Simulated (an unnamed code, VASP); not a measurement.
# Pt: VASP beside the unnamed code

```xyz
1
Lattice="0.0000 1.9474 1.9474 1.9474 0.0000 1.9474 1.9474 1.9474 0.0000" Properties=species:S:1:pos:R:3 pbc="T T T"
Pt    0.0000    0.0000    0.0000
```

Alike in both runs: task single point; functional LDA; k mesh 14 × 14 × 14; occupations fermi-dirac, width 1 eV; no spin polarisation.

```csv
,VASP,unnamed code
version,VASP 6.6.1,unnamed code
potentials or method,"VASP PAW LDA potentials, release 64 (Pt), cutoff 520 eV","plane waves (420 eV) with PAW, scalar-relativistic"
valence electrons in the cell,10,18
```

```tsv
	VASP	unnamed code	unnamed code less VASP
pressure (GPa)	16.6	15.9	-0.72
```

LDA's correlation is that of Perdew and Zunger in VASP and of Perdew and Wang (1992) in the unnamed code. VASP's potentials hold 10 valence electrons a cell and the unnamed code's 18, so a difference there can come from the potentials and not from the codes.

Neither program's run includes spin-orbit coupling.

How long it took:

- unnamed code: 0.9 s of wall time on 2 threads of an Arm Neoverse V2, started by `dft run input.yaml --threads 2 --pin off --max-ram 5120MiB --backend cpu --events-out ev --progress --plain --runs-dir out`.

Each run was timed once on a shared host, so it is rough. A run may also have computed things that aren't shown. The unnamed code was a development build. These times show the scale of the cost.
